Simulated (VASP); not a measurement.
Input of a VASP 6.6.1 run:

The input INCAR:

```
SYSTEM = ZrS
PREC = Accurate ; ENCUT = 400
EDIFF = 1E-6 ; ISMEAR = -1
SIGMA = 0.1362 ; LREAL = .False.
LASPH = .True. ; NELM = 120
ALGO = Normal ; ISIF = 2
LWAVE = .False. ; LCHARG = .False.
GGA = PE ; NBANDS = 116
ISYM = 0 ; GGA_COMPAT = .False.
```

KPOINTS

```
Automatic mesh
0
Gamma
  1 1 1
  0.25 0.25 0.25
```

File POSCAR:

```
ZrS
1.0
    7.6930880000     -0.0850630000     -0.3074120000
   -0.0850630000      7.6197310000      0.0703990000
   -0.3074120000      0.0703990000      7.2556670000
Zr S
11 11
Direct
    0.8722313956      0.1699733903      0.7573986569
    0.2146443205      0.6819142961      0.3722039828
    0.5777265163      0.9248493258      0.6120693792
    0.1463544750      0.7933183520      0.8475818010
    0.7430864592      0.0227721168      0.1569732404
    0.0740041079      0.2717120199      0.3448416936
    0.5427604879      0.6651012528      0.0575178855
    0.1780612461      0.3683684706      0.9724679195
    0.7142649368      0.5234106982      0.5127032460
    0.9073338462      0.5198817677      1.0333572580
    0.3435734098      0.2169662735      0.6771650877
    1.0282376863      0.4682727550      0.6592075780
    0.3934801574      0.4192283637      0.2939138834
    0.4144518517      0.6358545194      0.6691732063
    0.8756205067      0.7292597987      0.3141438397
    0.4477609539      0.9584334659      0.8834599676
    0.5977721699      0.3027397610      0.9236885819
    0.7992461837      0.8399349312      0.8605384300
    1.0621862824      0.0516288359      0.0876278075
    0.7473181134      0.2075908527      0.4415498075
    0.4646257774      0.9099224225      0.2865576536
    0.1360903290     -0.0028812259      0.5392891702
```

Potentials or basis: VASP PAW PBE potentials, release 64 (Zr_sv, S).

Launch:

```bash
$ cat potpaw_PBE.64/Zr_sv/POTCAR potpaw_PBE.64/S/POTCAR > POTCAR
$ mpirun -np 1 vasp_std > vasp.out
```

(1) Estimate the pressure.

(2) Predict the largest force.

## Answers

(1) 2.5 GPa.

(2) 3.484 eV/Å.

Caveat: the k points lie up to 0.87 Å⁻¹ apart, too coarse for converged energies, forces and pressures; the atoms stand as in a frame of molecular dynamics.

The PBE single point behind this (22 atoms in its input) took 3.1 min of wall time on one MPI rank of Intel Xeon (Emerald Rapids). The host was shared with other jobs.
